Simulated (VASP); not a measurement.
A run of VASP 6.6.1 is set up as follows.

The input INCAR:

```
SYSTEM = CoSi
PREC = Accurate
ENCUT = 600
EDIFF = 1E-6
ISMEAR = 0
SIGMA = 0.1
LREAL = .False.
LASPH = .True.
NELM = 120
ALGO = Normal
ISIF = 2
LWAVE = .False.
LCHARG = .False.
GGA = PE
NBANDS = 36
GGA_COMPAT = .False.
```

KPOINTS

```
Automatic mesh
0
Gamma
  8 8 8
  0 0 0
```

POSCAR

```
CoSi
1.0
    4.4308434880      0.0000000000      0.0000000000
    0.0000000000      4.4308434880      0.0000000000
    0.0000000000      0.0000000000      4.4308434880
Co Si
4 4
Direct
    0.1450204866      0.1450204866      0.1450204866
    0.3549795134      0.8549795134      0.6450204866
    0.6450204866      0.3549795134      0.8549795134
    0.8549795134      0.6450204866      0.3549795134
    0.8431592503      0.8431592503      0.8431592503
    0.6568407497      0.1568407497      0.3431592503
    0.3431592503      0.6568407497      0.1568407497
    0.1568407497      0.3431592503      0.6568407497
```

Potentials or basis: VASP PAW PBE potentials, release 64 (Co, Si).

Command:

```sh
$ cat potpaw_PBE.64/Co/POTCAR potpaw_PBE.64/Si/POTCAR > POTCAR
$ mpirun -np 1 vasp_std > vasp.out
```

(1) Predict the pressure.

(2) What does it give for the largest force?

(3) Estimate the band gap on the k mesh.

Answers

(1) -0.2 GPa.

(2) 0.004 eV/Å.

(3) zero (bands 26 and 27 overlap by 0.21 eV).

Caveat: the run has no spin polarisation.

A run of the PBE single point behind this (8 atoms in its input) took 1.7 min of wall time on one MPI rank of AMD EPYC 9R45 (Zen 5). The host was shared with other jobs, which can slow a run.
